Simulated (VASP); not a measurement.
# ScBiTe3 (P4mm) in VASP: relaxation of cell and atoms with PBE

Aim: the relaxation of cell and atoms of ScBiTe3 with PBE.

All numbers are computed with VASP 6.6.1; they aren't measurements. Logs are shortened: lines on timing, memory, paths and dates and some standing lists are left out, and cuts for length are marked.

### Step 1. The cell of the first run

Symmetry: P4mm, No. 99, tetragonal system. Conventional cell: a = 4.416 Å, b = 4.416 Å, c = 8.758 Å, α = 90.00°, β = 90.00°, γ = 90.00°. Sc (site symmetry 4mm) has 5 Te at 2.80 to 2.97 Å and 4 Bi at 3.72 Å within 3.8 Å. Within 4.2 Å of Bi (site symmetry 4mm) lie 4 Te at 3.22 Å and 4 Sc at 3.72 Å. Te (site symmetry 2mm) has 2 Sc at 2.97 Å and 4 Te at 3.12 Å within 3.9 Å. Te (site symmetry 4mm) has 1 Sc at 2.80 Å and 4 Bi at 3.22 Å within 3.7 Å.

The cell was generated, and may not be a known phase.

### Step 2. Relaxation of cell and atoms, PBE

Input file INCAR:

```
PREC = Accurate ; ENCUT = 600
EDIFF = 1E-6 ; ISMEAR = 0
SIGMA = 0.1 ; LREAL = F
LASPH = T ; NELM = 60
ALGO = Normal ; ISIF = 3
LWAVE = F ; LCHARG = F
GGA = PE ; IBRION = 2
NSW = 100 ; EDIFFG = -0.01
```

Input file KPOINTS:

```
regular mesh
0
Gamma
  8 8 4
```

Input file POSCAR:

```
ScBiTe3
1.0
    4.4155485002      0.0000000000      0.0000000000
    0.0000000000      4.4155485002      0.0000000000
    0.0000000000      0.0000000000      8.7583767068
Sc Bi Te
1 1 3
Direct
    0.0000000000      0.0000000000      0.7006578438
    0.5000000000      0.5000000000      0.9318963816
    0.5000000000      0.0000000000      0.4731759113
    0.0000000000      0.5000000000      0.4731759113
    0.0000000000      0.0000000000      0.0201880220
```

Potentials or basis: VASP PAW PBE potentials, release 64 (Sc_sv, Bi_d, Te).

The run is started by

```
cat potpaw_PBE.64/Sc_sv/POTCAR potpaw_PBE.64/Bi_d/POTCAR potpaw_PBE.64/Te/POTCAR > POTCAR
mpirun -np 1 vasp_std > vasp.out
```

OUTCAR:

```text
PREC = Accurate
   ENCUT = 600
   EDIFF = 1E-6
   ISMEAR = 0
   LREAL = F
   LASPH = T
   NELM = 60
   ISIF = 3
   GGA = PE
   IBRION = 2
   NSW = 100
   EDIFFG = -0.01

 ion  position               nearest neighbor table
   1  0.000  0.000  0.701-   5 2.80   4 2.97   3 2.97   4 2.97   3 2.97
   2  0.500  0.500  0.932-   5 3.22   5 3.22   5 3.22   5 3.22
   3  0.500  0.000  0.473-   1 2.97   1 2.97   4 3.12   4 3.12   4 3.12   4 3.12
   4  0.000  0.500  0.473-   1 2.97   1 2.97   3 3.12   3 3.12   3 3.12   3 3.12
   5  0.000  0.000  0.020-   1 2.80   2 3.22   2 3.22   2 3.22   2 3.22

  LATTYP: Found a simple tetragonal cell.
 ALAT       =     4.4155485002
 C/A-ratio  =     1.9835308584

  Lattice vectors:

 A1 = (   4.4155485002,   0.0000000000,   0.0000000000)
 A2 = (   0.0000000000,   4.4155485002,   0.0000000000)
 A3 = (   0.0000000000,   0.0000000000,   8.7583767068)

Analysis of symmetry for initial positions (statically):
=====================================================================
 Subroutine PRICEL returns:
 Original cell was already a primitive cell.

 Routine SETGRP: Setting up the symmetry group for a
 simple tetragonal supercell.

 Subroutine GETGRP returns: Found  8 space group operations
 (whereof  8 operations were pure point group operations)
 out of a pool of 16 trial point group operations.

The static configuration has the point symmetry C_4v.

Analysis of symmetry for dynamics (positions and initial velocities):
=====================================================================
 Subroutine PRICEL returns:
 Original cell was already a primitive cell.

 Routine SETGRP: Setting up the symmetry group for a
 simple tetragonal supercell.

 Subroutine GETGRP returns: Found  8 space group operations
 (whereof  8 operations were pure point group operations)
 out of a pool of 16 trial point group operations.

The dynamic configuration has the point symmetry C_4v.

 Subroutine INISYM returns: Found  8 space group operations
 (whereof  8 operations are pure point group operations),
 and found     1 'primitive' translations

----------------------------------------------------------------------------------------

                                     Primitive cell

  volume of cell :     170.7627

  direct lattice vectors                    reciprocal lattice vectors
     4.415548500  0.000000000  0.000000000     0.226472430  0.000000000  0.000000000
     0.000000000  4.415548500  0.000000000     0.000000000  0.226472430  0.000000000
[... 108 lines left out ...]
   IALGO  =     38    algorithm
   IMIX   =      4    mixing-type and parameters
     AMIX     =   0.40;   BMIX     =  1.00
     AMIX_MAG =   1.60;   BMIX_MAG =  1.00
  volume/ion in A,a.u.               =      34.15       230.47
  Fermi-wavevector in a.u.,A,eV,Ry     =   1.041745  1.968613 14.765486  1.085233
  Thomas-Fermi vector in A             =   2.176379
   LORBIT       =      0    0 simple, 1 ext, 2 COOP (PROOUT), +10 PAW based schemes
   GGA     = PE    functional components
   LHFCALC =     F    Hartree Fock is set to
   AEXX    =    0.0000 exact exchange contribution
   IVDW    =     0    specifies the selected vdW correction
   LEPSILON=     F    determine dielectric tensor
   LRPA    =     F    only Hartree local field effects (RPA)
 conjugate gradient relaxation of ions
 non-spin polarized calculation
 Gauss-broadening in eV      SIGMA  =   0.10
  energy-cutoff  :      600.00
  volume of cell :      170.76
 maximum number of plane-waves:      5744
 NGX is ok and might be reduce to    36

--------------------------------------- Ionic step        1  -------------------------------------------

 number of electron      43.9999990 magnetization

 Free energy of the ion-electron system (eV)
  ---------------------------------------------------
  ext. energy  EPLUGINS =         0.00000000
  ---------------------------------------------------
  free energy    TOTEN  =       -21.46120500 eV

  energy without entropy =      -21.44674896  energy(sigma->0) =      -21.45397698

------------------------ aborting loop because EDIFF is reached ----------------------------------------

  FORCE on cell =-STRESS in cart. coord.  units (eV):
  Direction    XX          YY          ZZ          XY          YZ          ZX
  --------------------------------------------------------------------------------------
  -------------------------------------------------------------------------------------
  Total        0.5395728      0.5395728      0.3406020      0.0000000      0.0000000     -0.0000000
  in kB        5.0625314      5.0625314      3.1956913      0.0000000      0.0000000     -0.0000000
  external PRESSURE =       4.4402514 kB  Pullay stress =       0.0000000 kB
[... 98 lines left out ...]
  FREE ENERGIE OF THE ION-ELECTRON SYSTEM (eV)
  ---------------------------------------------------
  free  energy   TOTEN  =       -21.4714545305 eV

  energy  without entropy=      -21.4581091783  energy(sigma->0) =      -21.46478185

 E-fermi :   5.0841     XC(G=0):  -8.8741

 val. band max:        5.0833263179   @ k =   0.2500   0.1250   0.2500
 cond. band min:       5.1238067394   @ k =   0.2500   0.1250   0.5000
 fundamental gap:      0.0404804215
 Fermi energy:         5.0841255930

 k-point     1 :       0.0000    0.0000    0.0000
  band No.  band energies     occupation
      1     -45.0321      2.00000
      2     -23.6973      2.00000
      3     -23.6973      2.00000
      4     -23.6142      2.00000
      5     -17.8164      2.00000
      6     -17.8122      2.00000
[... 685 lines left out ...]
     25       5.9012      0.00000
     26       6.8681      0.00000

 [... further k-points ...]

[... ionic steps 4 to 9 ...]

--------------------------------------- Ionic step       10  -------------------------------------------

 number of electron      43.9999992 magnetization

------------------------ aborting loop because EDIFF is reached ----------------------------------------
[... 73 lines left out ...]
--------------------------------------- Ionic step       12  -------------------------------------------

 number of electron      43.9999992 magnetization

 Free energy of the ion-electron system (eV)
  ---------------------------------------------------
  ext. energy  EPLUGINS =         0.00000000
  ---------------------------------------------------
  free energy    TOTEN  =       -21.47462419 eV

  energy without entropy =      -21.46140846  energy(sigma->0) =      -21.46801633

 E-fermi :   5.0704     XC(G=0):  -8.8680

 val. band max:        5.0256290830   @ k =   0.5000   0.1250   0.5000
 cond. band min:       5.0714432312   @ k =   0.2500   0.1250   0.2500
 fundamental gap:      0.0458141482
 Fermi energy:         5.0704014840

 k-point     1 :       0.0000    0.0000    0.0000
  band No.  band energies     occupation
      1     -45.0500      2.00000
      2     -23.7153      2.00000
      3     -23.7153      2.00000
      4     -23.6318      2.00000
      5     -17.8332      2.00000
      6     -17.8291      2.00000
[... 719 lines left out ...]
  FREE ENERGIE OF THE ION-ELECTRON SYSTEM (eV)
  ---------------------------------------------------
  free  energy   TOTEN  =       -21.4746241905 eV

  energy  without entropy=      -21.4614084604  energy(sigma->0) =      -21.46801633

 reached required accuracy - stopping structural energy minimisation
```

Run time: 10 min. Hardware: 1 thread of Intel Xeon 6975P-C (Granite Rapids), shared host; peak memory 0.49 GiB.

Results:

| Quantity | Value |
| --- | --- |
| Free energy | -21.4746 eV |
| Relaxed volume | 34.56 Å³/atom |
| Relaxed cell | a = 4.442 Å, b = 4.442 Å, c = 8.759 Å, α = 90.00°, β = 90.00°, γ = 90.00° |
| Space group after relaxing (to 0.1 Å) | P4mm (No. 99) |
| Energy gained by relaxing | 2.7 meV/atom |
| Ionic steps | 12 |
| Pressure after relaxing | 0.0 GPa |
| Largest force after relaxing | 0.006 eV/Å |
| Band gap on the k mesh | zero (bands 22 and 23 overlap by 1.59 eV) |

Forces in eV/Å, atoms in the order of the input:
```
Sc   0.000  0.000  0.006
Bi   0.000  0.000 -0.001
Te   0.000  0.000 -0.004
Te   0.000  0.000 -0.004
Te   0.000  0.000  0.003
```

The path:
```csv
step,energy change (eV),largest force (eV/Å),pressure (GPa),volume (Å³)
1,0.0000,0.4123,0.44,170.76
2,-0.0101,0.2010,-0.19,173.11
3,-0.0102,0.1764,-0.26,173.42
4,-0.0129,0.0339,0.01,172.58
5,-0.0130,0.0336,0.03,172.49
6,-0.0130,0.0330,0.03,172.47
7,-0.0132,0.0312,0.03,172.58
8,-0.0132,0.0301,0.01,172.62
9,-0.0133,0.0235,-0.01,172.74
10,-0.0133,0.0109,-0.06,173.00
11,-0.0134,0.0062,-0.04,172.92
12,-0.0134,0.0065,0.00,172.82
```

Final structure:
```
Sc Bi Te
1.0
     4.44199    0.00000    0.00000
     0.00000    4.44199    0.00000
     0.00000    0.00000    8.75878
Sc Bi Te
1 1 3
Direct
  0.00000 0.00000 0.69577
  0.50000 0.50000 0.93376
  0.50000 0.00000 0.47419
  0.00000 0.50000 0.47419
  0.00000 0.00000 0.02118
```

Levels at points of the mesh, in eV from the Fermi level:
```csv
k point,band 18,band 19,band 20,band 21,band 22,band 23,band 24,band 25,band 26
"(0.00, 0.00, 0.00)",-3.00,-2.46,-1.18,-0.48,1.09,1.09,1.42,1.54,2.34
"(0.50, 0.00, 0.00)",-2.03,-1.85,-1.76,-1.58,-1.39,-0.44,-0.37,-0.23,1.73
"(0.50, 0.50, 0.00)",-2.37,-2.24,-2.24,-0.90,0.99,0.99,1.14,1.80,1.88
"(0.00, 0.00, 0.50)",-2.99,-2.99,-1.20,-0.36,1.05,1.05,1.42,1.70,2.54
"(0.50, 0.00, 0.50)",-2.29,-2.02,-2.02,-1.53,-1.42,-0.45,-0.26,-0.07,1.79
"(0.50, 0.50, 0.50)",-2.20,-2.15,-2.15,-0.71,0.93,0.93,1.14,1.59,1.84
```

Caveat: spin-orbit coupling is left out, which moves the levels of the heavy elements; this functional lacks dispersion, which binds layers or chains, so the pressure and a relaxed spacing across them are unreliable.

The gap in the log of VASP goes by the Fermi energy; the results here count the filled bands.